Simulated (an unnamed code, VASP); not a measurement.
# Si3Ge in VASP and in the unnamed code

The input INCAR:

```
SYSTEM = Si3Ge
PREC = Accurate ; ENCUT = 500
EDIFF = 1E-7 ; ISMEAR = 0
SIGMA = 0.1 ; LREAL = .False.
LASPH = .True. ; NELM = 120
ALGO = Normal ; ISIF = 3
LWAVE = .False. ; LCHARG = .False.
GGA = PE ; IBRION = 2
NSW = 80 ; EDIFFG = -0.025
GGA_COMPAT = .False. ; NELMIN = 4
```

Contents of KPOINTS:

```
regular mesh
0
Gamma
  4 4 2
  0 0 0
```

The input POSCAR:

```
Si3Ge
1.0
   -3.9040863880     -0.0297297446     -0.0135408145
   -0.0191465875      0.0455132480     -5.5668149670
   -0.0594594891     -7.9070621009      0.0643755918
Si Ge
6 2
Direct
   -0.0086666041      0.2949703336      0.7613293879
    0.0631947882      0.2299799904      0.2299151224
    0.4356888453      0.7282118040      0.9807521759
    0.5263768549      0.8074520043      0.4857449759
    0.5426550752      0.4831511273      0.7607545312
    0.5277194832      0.5173225404      0.2590003281
    0.9312267832     -0.0417217019      1.0249081405
    0.9818047740     -0.0193660981      0.4975953383
```

Input for the unnamed code:

```yaml
crystal:
  lattice:
    - [-3.904086388, -0.0297297446, -0.0135408145]
    - [-0.0191465875, 0.045513248, -5.566814967]
    - [-0.0594594891, -7.9070621009, 0.0643755918]
  atoms:
    - { symbol: Si, position: [-0.0086666041, 0.2949703336, 0.7613293879] }
    - { symbol: Si, position: [0.0631947882, 0.2299799904, 0.2299151224] }
    - { symbol: Si, position: [0.4356888453, 0.728211804, 0.9807521759] }
    - { symbol: Si, position: [0.5263768549, 0.8074520043, 0.4857449759] }
    - { symbol: Si, position: [0.5426550752, 0.4831511273, 0.7607545312] }
    - { symbol: Si, position: [0.5277194832, 0.5173225404, 0.2590003281] }
    - { symbol: Ge, position: [0.9312267832, -0.0417217019, 1.0249081405] }
    - { symbol: Ge, position: [0.981804774, -0.0193660981, 0.4975953383] }
basis:
  ecutwfc: 420
kpoints:
  mp_grid: { grid: [4, 4, 2] }
hamiltonian:
  xc: pbe
scf:
  occupations: { method: gaussian, width: 0.1 }
  lower_state_search: "off"
output:
  forces: true
  stress: true
  eigenvalues: true
relax:
  adjacent_minimum: "off"
  f_tol: 0.025
  max_steps: 60
  cell: { stress_tol: 0.25 }
```

Change from the starting cell: cell x2, atoms moved at random (sigma 0.15 Å) and cell strained at random (1.5 %), then relaxed without symmetry.

Alike in both runs: task relaxation of cell and atoms; functional PBE; k mesh 4 × 4 × 2; occupations gaussian, width 0.1 eV; no spin polarisation.

|  | VASP | unnamed code |
| --- | --- | --- |
| version | VASP 6.6.1 | unnamed code |
| potentials or method | VASP PAW PBE potentials, release 64 (Si, Ge_d) | scalar-relativistic, plane waves, PAW |
| plane-wave cutoff (eV) | 500 | 420 |
| valence electrons in the cell | 52 | 52 |

VASP gave:

```
gap on the k mesh at the Fermi level, each at its own relaxed structure (eV)  : 0.41
relaxed volume (Å³/atom)                                                      : 21.17
relaxed length of the cell vector where the two differ most in proportion (Å) : 3.933
```

**Question.** Which values does the unnamed code return?

**Answer.** gap on the k mesh at the Fermi level, each at its own relaxed structure (eV): 0.40; relaxed volume (Å³/atom): 21.21; relaxed length of the cell vector where the two differ most in proportion (Å): 3.939.

How long it took:

|  | VASP | unnamed code |
| --- | --- | --- |
| wall time | not given | 54 s |
| run on | 1 core | 1 thread |
| processor | Intel Xeon Platinum 8488C (Sapphire Rapids) | Intel Xeon at 2.7 GHz |
| launch command | `mpirun -np 1 vasp_std > vasp.out` | `dft run input.yaml --threads 1 --pin off --max-ram 2560MiB --backend cpu --events-out ev --progress --plain --runs-dir out` |

Each run was timed once on a host shared with other jobs, which can slow it. The unnamed code's time covers its whole relaxation, of 6 steps. The unnamed code was a development build. These times show the scale of the cost.
